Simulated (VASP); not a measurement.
# CuAuS3 (Pm-3m) in VASP: single point with PBE

Aim: the single point of CuAuS3 with PBE.

All numbers are computed with VASP 6.6.1; they aren't measurements. Logs are shortened: lines on timing, memory, paths and dates and some standing lists are left out, and cuts for length are marked.

## 1. The cell of the first run

Symmetry: Pm-3m, No. 221, cubic system. The conventional cell has a = 4.472 Å, b = 4.472 Å, c = 4.472 Å, α = 90.00°, β = 90.00°, γ = 90.00°. Within 3.0 Å of Cu (site symmetry m-3m) lie 6 S at 2.24 Å. Within 3.0 Å of S (site symmetry 4/mmm) lie 2 Cu at 2.24 Å. Within 4.2 Å of Au (site symmetry m-3m) lie 12 S at 3.16 Å and 8 Cu at 3.87 Å.

## 2. Single point, PBE, collinear spin

The input, INCAR:

```
SYSTEM = CuAuS3
ALGO     = Normal         ! electronic algorithm
EDIFF    = 1E-6           ! SCF threshold, eV
ENCUT    = 600            ! plane-wave cutoff, eV
GGA      = PE             ! functional
GGA_COMPAT= .False.      
ISIF     = 2              ! what is computed and relaxed
ISMEAR   = 0              ! smearing method
ISPIN    = 2              ! spin polarisation
LASPH    = .True.         ! aspherical terms in the spheres
LCHARG   = .False.        ! write CHGCAR
LMAXMIX  = 4              ! l up to which the mixer works
LORBIT   = 11             ! projections on sites
LREAL    = .False.        ! projectors in reciprocal space
LWAVE    = .False.        ! write WAVECAR
MAGMOM   = 1 0 0 0 0      ! initial moments
NBANDS   = 32             ! bands
NELM     = 200            ! most SCF steps
PREC     = Accurate       ! precision mode
SIGMA    = 0.1            ! smearing width, eV
```

The input, KPOINTS:

```
k-points
0
Gamma
  4 4 4
  0 0 0
```

The input, POSCAR:

```
CuAuS3
1.0
    4.4716665835      0.0000000000      0.0000000000
    0.0000000000      4.4716665835      0.0000000000
    0.0000000000      0.0000000000      4.4716665835
Cu S Au
1 3 1
Direct
    0.5000000000      0.5000000000      0.5000000000
    0.0000000000      0.5000000000      0.5000000000
    0.5000000000      0.0000000000      0.5000000000
    0.5000000000      0.5000000000      0.0000000000
    0.0000000000      0.0000000000      0.0000000000
```

Potentials or basis: VASP PAW PBE potentials, release 64 (Cu, S, Au).

Started as:

```bash
> cat potpaw_PBE.64/Cu/POTCAR potpaw_PBE.64/S/POTCAR potpaw_PBE.64/Au/POTCAR > POTCAR
> mpirun -np 1 vasp_std > vasp.out
```

OUTCAR:

```text
SYSTEM = CuAuS3
   EDIFF = 1E-6
   ENCUT = 600
   GGA = PE
   ISIF = 2
   ISMEAR = 0
   ISPIN = 2
   LASPH = .True.
   LORBIT = 11
   LREAL = .False.
   NELM = 200
   PREC = Accurate

 ion  position               nearest neighbor table
   1  0.500  0.500  0.500-   2 2.24   3 2.24   4 2.24   4 2.24   3 2.24   2 2.24
   2  0.000  0.500  0.500-   1 2.24   1 2.24   5 3.16   5 3.16   5 3.16   5 3.16
   3  0.500  0.000  0.500-   1 2.24   1 2.24   5 3.16   5 3.16   5 3.16   5 3.16
   4  0.500  0.500  0.000-   1 2.24   1 2.24   5 3.16   5 3.16   5 3.16   5 3.16
   5  0.000  0.000  0.000-   2 3.16   3 3.16   4 3.16   2 3.16   3 3.16   2 3.16   4 3.16   2 3.16
                             3 3.16   4 3.16   3 3.16   4 3.16

  LATTYP: Found a simple cubic cell.
 ALAT       =     4.4716665835

  Lattice vectors:

 A1 = (   4.4716665835,   0.0000000000,   0.0000000000)
 A2 = (   0.0000000000,   4.4716665835,   0.0000000000)
 A3 = (   0.0000000000,   0.0000000000,   4.4716665835)

Analysis of symmetry for initial positions (statically):
=====================================================================
 Subroutine PRICEL returns:
 Original cell was already a primitive cell.

 Routine SETGRP: Setting up the symmetry group for a
 simple cubic supercell.

 Subroutine GETGRP returns: Found 48 space group operations
 (whereof 48 operations were pure point group operations)
 out of a pool of 48 trial point group operations.

The static configuration has the point symmetry O_h .

Analysis of symmetry for dynamics (positions and initial velocities):
=====================================================================
 Subroutine PRICEL returns:
 Original cell was already a primitive cell.

 Routine SETGRP: Setting up the symmetry group for a
 simple cubic supercell.

 Subroutine GETGRP returns: Found 48 space group operations
 (whereof 48 operations were pure point group operations)
 out of a pool of 48 trial point group operations.

The dynamic configuration has the point symmetry O_h .

Analysis of structural, dynamic, and magnetic symmetry:
=====================================================================
 Subroutine PRICEL returns:
 Original cell was already a primitive cell.

 Routine SETGRP: Setting up the symmetry group for a
 simple cubic supercell.

 Subroutine GETGRP returns: Found 48 space group operations
 (whereof 48 operations were pure point group operations)
 out of a pool of 48 trial point group operations.

The overall configuration has the point symmetry O_h .

 Subroutine INISYM returns: Found 48 space group operations
 (whereof 48 operations are pure point group operations),
 and found     1 'primitive' translations

----------------------------------------------------------------------------------------

                                     Primitive cell

  volume of cell :      89.4146

  direct lattice vectors                    reciprocal lattice vectors
     4.471666584  0.000000000  0.000000000     0.223630269  0.000000000  0.000000000
     0.000000000  4.471666584  0.000000000     0.000000000  0.223630269  0.000000000
     0.000000000  0.000000000  4.471666584     0.000000000  0.000000000  0.223630269

  length of vectors
     4.471666584  4.471666584  4.471666584     0.223630269  0.223630269  0.223630269

  position of ions in fractional coordinates (direct lattice)
     0.500000000  0.500000000  0.500000000
     0.000000000  0.500000000  0.500000000
     0.500000000  0.000000000  0.500000000
     0.500000000  0.500000000  0.000000000
     0.000000000  0.000000000  0.000000000

  ion indices of the primitive-cell ions
   primitive index   ion index
                 1           1
                 2           2
                 3           3
                 4           4
                 5           5

[... 23 lines left out ...]

 Found     10 irreducible k-points:

 Following reciprocal coordinates:
            Coordinates               Weight
  0.000000  0.000000  0.000000      1.000000
  0.250000  0.000000  0.000000      6.000000
  0.500000  0.000000  0.000000      3.000000
  0.250000  0.250000  0.000000     12.000000
  0.500000  0.250000  0.000000     12.000000
  0.500000  0.500000  0.000000      3.000000
  0.250000  0.250000  0.250000      8.000000
  0.500000  0.250000  0.250000     12.000000
  0.500000  0.500000  0.250000      6.000000
  0.500000  0.500000  0.500000      1.000000
   k-points           NKPTS =     10   k-points in BZ     NKDIM =     10   number of bands    NBANDS=     32
   number of dos      NEDOS =    301   number of ions     NIONS =      5
   total plane-waves  NPLWV =  46656
   dimension x,y,z NGX =    36 NGY =   36 NGZ =   36
   dimension x,y,z NGXF=    72 NGYF=   72 NGZF=   72
   ions per type =               1   3   1
   NGX,Y,Z   is equivalent  to a cutoff of  13.38, 13.38, 13.38 a.u.
   NGXF,Y,Z  is equivalent  to a cutoff of  26.77, 26.77, 26.77 a.u.
 SYSTEM =  CuAuS3
   PREC   = accura    normal or accurate (medium, high low for compatibility)
   ISTART =      0    job   : 0-new  1-cont  2-samecut
   ICHARG =      2    charge: 1-file 2-atom 10-const
   ISPIN  =      2    spin polarized calculation?
   LNONCOLLINEAR =      F non collinear calculations
   LSORBIT =      F    spin-orbit coupling
   LASPH  =      T    aspherical Exc in radial PAW
   ENCUT  =  600.0 eV  44.10 Ry    6.64 a.u.   8.93  8.93  8.93*2*pi/ulx,y,z
   NELM   =    200;   NELMIN=  2; NELMDL= -5     # of ELM steps
   EDIFF  = 0.1E-05   stopping-criterion for ELM
   LREAL  =      F    real-space projection
   EDIFFG = 0.1E-04   stopping-criterion for IOM
   NSW    =      0    number of steps for IOM
   IBRION =     -1    ionic relax: 0-MD 1-quasi-New 2-CG
   NFREE  =      0    steps in history (QN), initial steepest desc. (CG)
   ISIF   =      2    stress and relaxation
   ISYM   =      2    0-nonsym 1-usesym 2-fastsym
   POTIM  = 0.5000    time-step for ionic-motion
   TEBEG  =    0.0;   TEEND  =   0.0 temperature during run
   PSTRESS=    0.0 pullay stress
   NELECT =      40.0000    total number of electrons
   NUPDOWN=      -1.0000    fix difference up-down
   EMIN   =  10.00;   EMAX   =-10.00  energy-range for DOS
   EFERMI =   0.00;   METHOD = LEGACY
   ISMEAR =     0;   SIGMA  =   0.10  broadening in eV -4-tet -1-fermi 0-gaus
   EFERMI_NEDOS =   21; number of points for ismear=-14 and -15
   IALGO  =     38    algorithm
   IMIX   =      4    mixing-type and parameters
     AMIX     =   0.40;   BMIX     =  1.00
     AMIX_MAG =   1.60;   BMIX_MAG =  1.00
  volume/ion in A,a.u.               =      17.88       120.68
  Fermi-wavevector in a.u.,A,eV,Ry     =   1.252061  2.366052 21.329258  1.567656
  Thomas-Fermi vector in A             =   2.385979
   LORBIT       =     11    0 simple, 1 ext, 2 COOP (PROOUT), +10 PAW based schemes
   GGA     = PE    functional components
   LHFCALC =     F    Hartree Fock is set to
   AEXX    =    0.0000 exact exchange contribution
   IVDW    =     0    specifies the selected vdW correction
   LEPSILON=     F    determine dielectric tensor
   LRPA    =     F    only Hartree local field effects (RPA)
 spin polarized calculation
 Gauss-broadening in eV      SIGMA  =   0.10
  energy-cutoff  :      600.00
  volume of cell :       89.41
 maximum number of plane-waves:      3016
 NGX is ok and might be reduce to    36

 number of electron      40.0000023 magnetization       0.5446060

 Free energy of the ion-electron system (eV)
  ---------------------------------------------------
  ext. energy  EPLUGINS =         0.00000000
  ---------------------------------------------------
  free energy    TOTEN  =       -15.17621224 eV

  energy without entropy =      -15.14264150  energy(sigma->0) =      -15.15942687

 E-fermi :   5.6491     XC(G=0): -10.7615

 val. band max:        5.6427953575   @ k =   0.5000   0.5000   0.2500
 cond. band min:       5.6578237532   @ k =   0.5000   0.2500   0.0000
 fundamental gap:      0.0150283957
 Fermi energy:         5.6490699198

 spin component 1

 k-point     1 :       0.0000    0.0000    0.0000
  band No.  band energies     occupation
      1      -9.0176      1.00000
      2      -6.2996      1.00000
      3      -6.2996      1.00000
      4       0.4282      1.00000
      5       0.4282      1.00000
      6       0.4282      1.00000
[... 339 lines left out ...]
     31      15.8685      0.00000
     32      15.8685      0.00000
 Fermi energy:         5.6490699198

 spin component 2

 k-point     1 :       0.0000    0.0000    0.0000
  band No.  band energies     occupation
      1      -8.8881      1.00000
      2      -6.1430      1.00000
      3      -6.1430      1.00000
      4       0.5195      1.00000
      5       0.5195      1.00000
      6       0.5195      1.00000
[... 339 lines left out ...]
     31      15.9903      0.00000
     32      15.9903      0.00000

------------------------ aborting loop because EDIFF is reached ----------------------------------------

  FORCE on cell =-STRESS in cart. coord.  units (eV):
  Direction    XX          YY          ZZ          XY          YZ          ZX
  --------------------------------------------------------------------------------------
  -------------------------------------------------------------------------------------
  Total        2.7225654      2.7225654      2.7225654     -0.0000000      0.0000000     -0.0000000
  in kB       48.7843654     48.7843654     48.7843654     -0.0000000      0.0000000     -0.0000000
  external PRESSURE =      48.7843654 kB  Pullay stress =       0.0000000 kB

 VOLUME and BASIS-vectors are now :
 -----------------------------------------------------------------------------
  energy-cutoff  :      600.00
  volume of cell :       89.41
      direct lattice vectors                 reciprocal lattice vectors
     4.471666584  0.000000000  0.000000000     0.223630269  0.000000000  0.000000000
     0.000000000  4.471666584  0.000000000     0.000000000  0.223630269  0.000000000
     0.000000000  0.000000000  4.471666584     0.000000000  0.000000000  0.223630269

 POSITION                                       TOTAL-FORCE (eV/Angst)
 -----------------------------------------------------------------------------------
      2.23583      2.23583      2.23583         0.000000      0.000000      0.000000
      0.00000      2.23583      2.23583         0.000000      0.000000      0.000000
      2.23583      0.00000      2.23583         0.000000      0.000000      0.000000
      2.23583      2.23583      0.00000         0.000000      0.000000      0.000000
      0.00000      0.00000      0.00000         0.000000      0.000000      0.000000
 -----------------------------------------------------------------------------------
    total drift:                                0.000000      0.000000      0.000000

  FREE ENERGIE OF THE ION-ELECTRON SYSTEM (eV)
  ---------------------------------------------------
  free  energy   TOTEN  =       -15.1762122378 eV

  energy  without entropy=      -15.1426414966  energy(sigma->0) =      -15.15942687

 total charge

# of ion       s       p       d       tot
------------------------------------------
    1        0.454   0.550   9.151  10.155
    2        1.397   2.205   0.000   3.602
    3        1.397   2.205   0.000   3.602
    4        1.397   2.205   0.000   3.602
    5        0.364   0.119   8.887   9.370
--------------------------------------------------
tot          5.009   7.284  18.038  30.330

 magnetization (x)

# of ion       s       p       d       tot
------------------------------------------
    1       -0.001  -0.001   0.004   0.001
    2        0.004   0.107   0.000   0.111
    3        0.004   0.107   0.000   0.111
    4        0.004   0.107   0.000   0.111
    5       -0.005  -0.001   0.064   0.058
--------------------------------------------------
tot          0.006   0.320   0.068   0.394
```

It took 2.4 min on 1 thread of Intel Xeon 8481C, shared host; peak memory 0.27 GiB.

What came out:

```
Free energy                                           : -15.1762 eV
Pressure                                              : 4.9 GPa
Net moment                                            : 0.54 μB per cell
Site moments                                          : Cu +0.00; S +0.11; Au +0.06 μB
Valence electrons inside the program's atomic spheres : Cu 10.15; S 3.60; Au 9.37
```

Levels at points of the mesh, in eV from the Fermi level:
Spin up:
```csv
k point,band 18,band 19,band 20,band 21,band 22,band 23
"(0.00, 0.00, 0.00)",-1.19,-1.19,-1.15,-0.47,-0.47,-0.47
"(0.50, 0.00, 0.00)",-1.47,-1.38,-0.47,-0.03,-0.03,2.35
"(0.50, 0.50, 0.00)",-2.27,-0.29,-0.29,0.76,1.94,2.18
"(0.50, 0.50, 0.50)",-1.19,0.53,0.53,0.53,2.00,2.00
```
Spin down:
```
           k point  band 16  band 17  band 18  band 19  band 20  band 21  band 22  band 23  band 24  band 25
(0.00, 0.00, 0.00)    -2.53    -1.15    -0.99    -0.99    -0.99    -0.33    -0.33    -0.33     3.93     7.75
(0.50, 0.00, 0.00)    -2.42    -1.33    -1.33    -1.33    -0.32     0.14     0.14     2.44     4.34     7.15
(0.50, 0.50, 0.00)    -2.26    -2.26    -2.24    -0.15    -0.15     0.98     2.00     2.26     5.02     6.58
(0.50, 0.50, 0.50)    -2.43    -2.43    -1.18     0.75     0.75     0.75     2.06     2.06     6.72     6.72
```

Caveat: the cell stands under pressure; a moment this small can come from the mesh or the smearing; spin-orbit coupling is left out, which moves the levels of the heavy elements; a cell with one magnetic atom can't hold antiferromagnetic order, which such compounds often take. With open d or f shells a metallic result of PBE can be an artefact of self-interaction; +U or a hybrid may open a gap.
